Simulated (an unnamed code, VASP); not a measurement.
**NbH2: VASP beside the unnamed code**

```xyz
3
Lattice="-0.2662 2.1338 2.1338 2.1338 -0.2662 2.1338 2.1338 2.1338 -0.2662" Properties=species:S:1:pos:R:3 pbc="T T T"
Nb    0.0000    0.0000    0.0000
H     1.0003    1.0003    1.0003
H     3.0010    3.0010    3.0010
```

Alike in both runs: task single point; functional PBEsol; k mesh 16 × 16 × 16; occupations gaussian, width 0.15 eV; no spin polarisation.

|  | VASP | unnamed code |
| --- | --- | --- |
| version | VASP 6.6.1 | unnamed code |
| potentials or method | VASP PAW PBE potentials, release 64 (Nb_sv, H) | scalar-relativistic, plane waves, PAW |
| plane-wave cutoff (eV) | 520 | 520 |
| valence electrons in the cell | 15 | 15 |

```tsv
	VASP	unnamed code	unnamed code less VASP
gap on the k mesh at the Fermi level (eV)	none	none	-
pressure (GPa)	8.0	8.4	+0.47
traceless stress, the component that is largest in VASP (GPa)	20.33	20.39	+0.062
rms of the force components (eV/Å)	0.872	0.874	+0.0023
```

VASP's potentials were made for PBE, not for PBEsol. Atom by atom the forces differ by 0.002 eV/Å (rms over components). A gap of «none» marks a metal or a gap that the smearing closes.

How long it took:

|  | VASP | unnamed code |
| --- | --- | --- |
| wall time | not given | 14 s |
| run on | 1 core | 1 thread |
| processor | Intel Xeon 6975P-C (Granite Rapids) | Arm Neoverse N1 |
| launch command | `mpirun -np 1 vasp_std > vasp.out` | `dft run input.yaml --threads 1 --pin off --max-ram 2048MiB --backend cpu --events-out ev --progress --plain --runs-dir out` |

Each run was timed once on a shared host, so it is rough. A run may also have computed things that aren't shown. The unnamed code was a development build.
